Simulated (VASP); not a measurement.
# MnO2 (Pnma) in VASP: single point with PBEsol+U

Aim: the single point of MnO2 with PBEsol+U.

Everything below comes from runs of VASP 6.6.1. Logs are shortened: lines on timing, memory, paths and dates and some standing lists are left out, and cuts for length are marked.

### 1 The cell of the first run

The structure is orthorhombic, space group Pnma (No. 62). The conventional cell has a = 9.320 Å, b = 2.850 Å, c = 4.460 Å, α = 90.00°, β = 90.00°, γ = 90.00°. Mn (site symmetry m) has 6 O at 1.84 to 1.93 Å within 2.4 Å. O (site symmetry m) has 3 Mn at 1.93 Å and 3 O at 2.44 to 2.45 Å within 2.6 Å. Within 2.5 Å of O (site symmetry m) lie 3 Mn at 1.84 to 1.87 Å and 1 O at 2.45 Å.

### 2 Single point, PBEsol+U

Input file INCAR:

```
SYSTEM = MnO2
PREC = Accurate ; ENCUT = 600
EDIFF = 1E-6 ; ISMEAR = -1
SIGMA = 0.05 ; LREAL = .FALSE.
LASPH = .TRUE. ; NELM = 200
ALGO = Normal ; ISIF = 2
LWAVE = .FALSE. ; LCHARG = .FALSE.
LMAXMIX = 4 ; LDAU = .TRUE.
LDAUTYPE = 2 ; LDAUL = 2 -1
LDAUU = 3.9 0 ; LDAUJ = 0 0
LDAUPRINT = 1 ; GGA = PS
NBANDS = 62 ; GGA_COMPAT = .FALSE.
```

Input file KPOINTS:

```
regular mesh
0
G
  2 6 4
  0 0 0
```

Input file POSCAR:

```
MnO2
1.0
    9.3200000000      0.0000000000      0.0000000000
    0.0000000000      2.8500000000      0.0000000000
    0.0000000000      0.0000000000      4.4600000000
Mn O
4 8
Direct
    0.6400000000      0.2500000000      0.4800000000
    0.3600000000      0.7500000000      0.5200000000
    0.1400000000      0.2500000000      0.0200000000
    0.8600000000      0.7500000000      0.9800000000
    0.5350000000      0.7500000000      0.2900000000
    0.4650000000      0.2500000000      0.7100000000
    0.0350000000      0.7500000000      0.2100000000
    0.9650000000      0.2500000000      0.7900000000
    0.7850000000      0.2500000000      0.1900000000
    0.2150000000      0.7500000000      0.8100000000
    0.2850000000      0.2500000000      0.3100000000
    0.7150000000      0.7500000000      0.6900000000
```

Potentials or basis: VASP PAW PBE potentials, release 64 (Mn_pv, O).

Started as:

```console
cat potpaw_PBE.64/Mn_pv/POTCAR potpaw_PBE.64/O/POTCAR > POTCAR
mpirun -np 1 vasp_std > vasp.out
```

OUTCAR:

```text
SYSTEM = MnO2
   PREC = Accurate
   ENCUT = 600
   EDIFF = 1E-6
   ISMEAR = -1
   LREAL = .FALSE.
   LASPH = .TRUE.
   NELM = 200
   ISIF = 2
   GGA = PS

 ion  position               nearest neighbor table
   1  0.640  0.250  0.480-  12 1.84  12 1.84   9 1.87   5 1.93   5 1.93   6 1.93   2 2.98   2 2.98

   2  0.360  0.750  0.520-  11 1.84  11 1.84  10 1.87   6 1.93   6 1.93   5 1.93   1 2.98   1 2.98

   3  0.140  0.250  0.020-  10 1.84  10 1.84  11 1.87   7 1.93   7 1.93   8 1.93   4 2.98   4 2.98

   4  0.860  0.750  0.980-   9 1.84   9 1.84  12 1.87   8 1.93   8 1.93   7 1.93   3 2.98   3 2.98

   5  0.535  0.750  0.290-   1 1.93   1 1.93   2 1.93
   6  0.465  0.250  0.710-   2 1.93   2 1.93   1 1.93
   7  0.035  0.750  0.210-   3 1.93   3 1.93   4 1.93
   8  0.965  0.250  0.790-   4 1.93   4 1.93   3 1.93
   9  0.785  0.250  0.190-   4 1.84   4 1.84   1 1.87
  10  0.215  0.750  0.810-   3 1.84   3 1.84   2 1.87
  11  0.285  0.250  0.310-   2 1.84   2 1.84   3 1.87
  12  0.715  0.750  0.690-   1 1.84   1 1.84   4 1.87

  LATTYP: Found a simple orthorhombic cell.
 ALAT       =     2.8500000000
 B/A-ratio  =     1.5649122807
 C/A-ratio  =     3.2701754386

  Lattice vectors:

 A1 = (   0.0000000000,   2.8500000000,   0.0000000000)
 A2 = (   0.0000000000,   0.0000000000,   4.4600000000)
 A3 = (   9.3200000000,   0.0000000000,   0.0000000000)

Analysis of symmetry for initial positions (statically):
=====================================================================
 Subroutine PRICEL returns:
 Original cell was already a primitive cell.

 Routine SETGRP: Setting up the symmetry group for a
 simple orthorhombic supercell.

 Subroutine GETGRP returns: Found  8 space group operations
 (whereof  2 operations were pure point group operations)
 out of a pool of  8 trial point group operations.

The static configuration has the point symmetry S_2 .
 The point group associated with its full space group is D_2h.

Analysis of symmetry for dynamics (positions and initial velocities):
=====================================================================
 Subroutine PRICEL returns:
 Original cell was already a primitive cell.

 Routine SETGRP: Setting up the symmetry group for a
 simple orthorhombic supercell.

 Subroutine GETGRP returns: Found  8 space group operations
 (whereof  2 operations were pure point group operations)
 out of a pool of  8 trial point group operations.

The dynamic configuration has the point symmetry S_2 .
 The point group associated with its full space group is D_2h.

 Subroutine INISYM returns: Found  8 space group operations
 (whereof  2 operations are pure point group operations),
 and found     1 'primitive' translations

----------------------------------------------------------------------------------------

                                     Primitive cell

  volume of cell :     118.4665

  direct lattice vectors                    reciprocal lattice vectors
     9.320000000  0.000000000  0.000000000     0.107296137  0.000000000  0.000000000
     0.000000000  2.850000000  0.000000000     0.000000000  0.350877193  0.000000000
     0.000000000  0.000000000  4.460000000     0.000000000  0.000000000  0.224215247

  length of vectors
     9.320000000  2.850000000  4.460000000     0.107296137  0.350877193  0.224215247

  position of ions in fractional coordinates (direct lattice)
     0.640000000  0.250000000  0.480000000
     0.360000000  0.750000000  0.520000000
[... 83 lines left out ...]
   ions per type =               4   8
   NGX,Y,Z   is equivalent  to a cutoff of  14.27, 14.00, 13.42 a.u.
   NGXF,Y,Z  is equivalent  to a cutoff of  28.54, 28.00, 26.84 a.u.
 SYSTEM =  MnO2
   PREC   = accura    normal or accurate (medium, high low for compatibility)
   ISTART =      0    job   : 0-new  1-cont  2-samecut
   ICHARG =      2    charge: 1-file 2-atom 10-const
   ISPIN  =      1    spin polarized calculation?
   LNONCOLLINEAR =      F non collinear calculations
   LSORBIT =      F    spin-orbit coupling
   LASPH  =      T    aspherical Exc in radial PAW
   ENCUT  =  600.0 eV  44.10 Ry    6.64 a.u.  18.61  5.69  8.91*2*pi/ulx,y,z
   NELM   =    200;   NELMIN=  2; NELMDL= -5     # of ELM steps
   EDIFF  = 0.1E-05   stopping-criterion for ELM
   LREAL  =      F    real-space projection
   EDIFFG = 0.1E-04   stopping-criterion for IOM
   NSW    =      0    number of steps for IOM
   IBRION =     -1    ionic relax: 0-MD 1-quasi-New 2-CG
   NFREE  =      0    steps in history (QN), initial steepest desc. (CG)
   ISIF   =      2    stress and relaxation
   ISYM   =      2    0-nonsym 1-usesym 2-fastsym
   POTIM  = 0.5000    time-step for ionic-motion
   TEBEG  =    0.0;   TEEND  =   0.0 temperature during run
   PSTRESS=    0.0 pullay stress
   NELECT =     100.0000    total number of electrons
   NUPDOWN=      -1.0000    fix difference up-down
   EMIN   =  10.00;   EMAX   =-10.00  energy-range for DOS
   EFERMI =   0.00;   METHOD = LEGACY
   ISMEAR =    -1;   SIGMA  =   0.05  broadening in eV -4-tet -1-fermi 0-gaus
   EFERMI_NEDOS =   21; number of points for ismear=-14 and -15
   IALGO  =     38    algorithm
   IMIX   =      4    mixing-type and parameters
     AMIX     =   0.40;   BMIX     =  1.00
     AMIX_MAG =   1.60;   BMIX_MAG =  1.00
  volume/ion in A,a.u.               =       9.87        66.62
  Fermi-wavevector in a.u.,A,eV,Ry     =   1.547188  2.923760 32.569480  2.393789
  Thomas-Fermi vector in A             =   2.652317
   LORBIT       =      0    0 simple, 1 ext, 2 COOP (PROOUT), +10 PAW based schemes
 LDA+U is selected, type is set to LDAUTYPE =  2
   angular momentum for each species LDAUL =     2   -1
   U (eV)           for each species LDAUU =   3.9  0.0
   J (eV)           for each species LDAUJ =   0.0  0.0
   GGA     = PS    functional components
   LHFCALC =     F    Hartree Fock is set to
   AEXX    =    0.0000 exact exchange contribution
   IVDW    =     0    specifies the selected vdW correction
   LEPSILON=     F    determine dielectric tensor
   LRPA    =     F    only Hartree local field effects (RPA)
 non-spin polarized calculation
  energy-cutoff  :      600.00
  volume of cell :      118.47
 maximum number of plane-waves:      3991
 NGX is ok and might be reduce to    80

 number of electron     100.0000000 magnetization

atom =   1  type =  1  l = 2

 onsite density matrix

spin component  1
[... 116 lines left out ...]
  o =  0.2451  v =  0.0000 -0.0000  0.9826 -0.1771  0.0555  0.0000  0.0000  0.0000  0.0000  0.0000      0.0000  0.0000  0.0000  0.0000  0.0000  0.0000  0.0000  0.0000  0.0000  0.0000
  o =  0.2451  v =  0.0000  0.0000  0.0000  0.0000  0.0000  0.0000 -0.0000  0.9826 -0.1771  0.0555      0.0000  0.0000  0.0000  0.0000  0.0000  0.0000  0.0000  0.0000  0.0000  0.0000
  o =  0.3712  v =  0.0000  0.0000  0.0876  0.7060  0.7028  0.0000  0.0000  0.0000  0.0000  0.0000      0.0000  0.0000  0.0000  0.0000  0.0000  0.0000  0.0000  0.0000  0.0000  0.0000
  o =  0.3712  v =  0.0000  0.0000  0.0000  0.0000  0.0000  0.0000  0.0000  0.0876  0.7060  0.7028      0.0000  0.0000  0.0000  0.0000  0.0000  0.0000  0.0000  0.0000  0.0000  0.0000
  o =  0.3925  v =  0.0000  0.0000  0.0000  0.0000  0.0000 -0.7558  0.6548  0.0000 -0.0000 -0.0000      0.0000  0.0000  0.0000  0.0000  0.0000  0.0000  0.0000  0.0000  0.0000  0.0000
  o =  0.3925  v = -0.7558  0.6548  0.0000 -0.0000 -0.0000  0.0000  0.0000  0.0000  0.0000  0.0000      0.0000  0.0000  0.0000  0.0000  0.0000  0.0000  0.0000  0.0000  0.0000  0.0000
  o =  0.7475  v =  0.0000  0.0000  0.0000  0.0000  0.0000  0.0000 -0.0000  0.1636  0.6857 -0.7093      0.0000  0.0000  0.0000  0.0000  0.0000  0.0000  0.0000  0.0000  0.0000  0.0000
  o =  0.7475  v =  0.0000 -0.0000  0.1636  0.6857 -0.7093  0.0000  0.0000  0.0000  0.0000  0.0000      0.0000  0.0000  0.0000  0.0000  0.0000  0.0000  0.0000  0.0000  0.0000  0.0000
  o =  0.7702  v = -0.6548 -0.7558 -0.0000  0.0000  0.0000  0.0000  0.0000  0.0000  0.0000  0.0000      0.0000  0.0000  0.0000  0.0000  0.0000  0.0000  0.0000  0.0000  0.0000  0.0000
  o =  0.7702  v =  0.0000  0.0000  0.0000  0.0000  0.0000 -0.6548 -0.7558 -0.0000  0.0000  0.0000      0.0000  0.0000  0.0000  0.0000  0.0000  0.0000  0.0000  0.0000  0.0000  0.0000

 number of electron      99.9999989 magnetization

 Free energy of the ion-electron system (eV)
  ---------------------------------------------------
  ext. energy  EPLUGINS =         0.00000000
  ---------------------------------------------------
  free energy    TOTEN  =       -79.35908949 eV

  energy without entropy =      -79.25272015  energy(sigma->0) =      -79.30590482

 E-fermi :   4.2207     XC(G=0): -11.8044

 val. band max:        4.1959365480   @ k =   0.0000   0.0000   0.0000
 cond. band min:       4.2342120230   @ k =   0.0000   0.1667   0.2500
 fundamental gap:      0.0382754751
 Fermi energy:         4.2206514367

 k-point     1 :       0.0000    0.0000    0.0000
  band No.  band energies     occupation
      1     -44.7830      2.00000
      2     -44.7746      2.00000
      3     -44.7624      2.00000
      4     -44.7541      2.00000
      5     -44.1139      2.00000
      6     -44.1074      2.00000
[... 1549 lines left out ...]
     61       8.0776      0.00000
     62       8.0776      0.00000

------------------------ aborting loop because EDIFF is reached ----------------------------------------

  FORCE on cell =-STRESS in cart. coord.  units (eV):
  Direction    XX          YY          ZZ          XY          YZ          ZX
  --------------------------------------------------------------------------------------
  -------------------------------------------------------------------------------------
  Total       -5.4495641     -8.6777419     -0.5406961      0.0000000      0.0000000      0.0000000
  in kB      -73.7015661   -117.3604272     -7.3125387      0.0000000      0.0000000      0.0000000
  external PRESSURE =     -66.1248440 kB  Pullay stress =       0.0000000 kB

 VOLUME and BASIS-vectors are now :
 -----------------------------------------------------------------------------
  energy-cutoff  :      600.00
  volume of cell :      118.47
      direct lattice vectors                 reciprocal lattice vectors
     9.320000000  0.000000000  0.000000000     0.107296137  0.000000000  0.000000000
     0.000000000  2.850000000  0.000000000     0.000000000  0.350877193  0.000000000
     0.000000000  0.000000000  4.460000000     0.000000000  0.000000000  0.224215247

 POSITION                                       TOTAL-FORCE (eV/Angst)
 -----------------------------------------------------------------------------------
      5.96480      0.71250      2.14080        -1.220239     -0.000000     -0.951878
      3.35520      2.13750      2.31920         1.220239      0.000000      0.951878
      1.30480      0.71250      0.08920        -1.220239      0.000000      0.951878
      8.01520      2.13750      4.37080         1.220239      0.000000     -0.951878
      4.98620      2.13750      1.29340         0.461332     -0.000000      0.677009
      4.33380      0.71250      3.16660        -0.461332      0.000000     -0.677009
      0.32620      2.13750      0.93660         0.461332     -0.000000     -0.677009
      8.99380      0.71250      3.52340        -0.461332      0.000000      0.677009
      7.31620      0.71250      0.84740        -1.040777      0.000000      0.843907
      2.00380      2.13750      3.61260         1.040777      0.000000     -0.843907
      2.65620      0.71250      1.38260        -1.040777      0.000000     -0.843907
      6.66380      2.13750      3.07740         1.040777      0.000000      0.843907
 -----------------------------------------------------------------------------------
    total drift:                                0.000000      0.000000     -0.000000

  FREE ENERGIE OF THE ION-ELECTRON SYSTEM (eV)
  ---------------------------------------------------
  free  energy   TOTEN  =       -79.3590894872 eV

  energy  without entropy=      -79.2527201533  energy(sigma->0) =      -79.30590482
```

Wall time 11 min (1 thread of Intel Xeon 8259CL, shared host); peak memory 0.33 GiB.

What came out:

* Free energy: -79.3591 eV
* Pressure: -6.6 GPa
* Largest force: 1.548 eV/Å
* Band gap on the k mesh: zero (bands 50 and 51 overlap by 0.61 eV)

Forces in eV/Å, atoms in the order of the input:
```
Mn  -1.220  0.000 -0.952
Mn   1.220  0.000  0.952
Mn  -1.220  0.000  0.952
Mn   1.220  0.000 -0.952
O    0.461  0.000  0.677
O   -0.461  0.000 -0.677
O    0.461  0.000 -0.677
O   -0.461  0.000  0.677
O   -1.041  0.000  0.844
O    1.041  0.000 -0.844
O   -1.041  0.000 -0.844
O    1.041  0.000  0.844
```

Eigenvalues of the final occupation matrices:
| site | spin | trace | eigenvalues |
| --- | --- | --- | --- |
| site 1 d | 1 | 2.53 | 0.25 0.37 0.39 0.75 0.77 |
| site 1 d | 2 | 2.53 | 0.25 0.37 0.39 0.75 0.77 |
| site 2 d | 1 | 2.53 | 0.25 0.37 0.39 0.75 0.77 |
| site 2 d | 2 | 2.53 | 0.25 0.37 0.39 0.75 0.77 |
| site 3 d | 1 | 2.53 | 0.25 0.37 0.39 0.75 0.77 |
| site 3 d | 2 | 2.53 | 0.25 0.37 0.39 0.75 0.77 |
| site 4 d | 1 | 2.53 | 0.25 0.37 0.39 0.75 0.77 |
| site 4 d | 2 | 2.53 | 0.25 0.37 0.39 0.75 0.77 |

Caveat: the k points lie up to 0.37 Å⁻¹ apart, too coarse for converged energies and pressures of a metal; the PAW data sets were made with another functional, which shifts forces and pressure a little; the run has no spin polarisation; U without spin polarisation on a metal has little footing.

The gap in the log of VASP goes by the Fermi energy; the results here count the filled bands.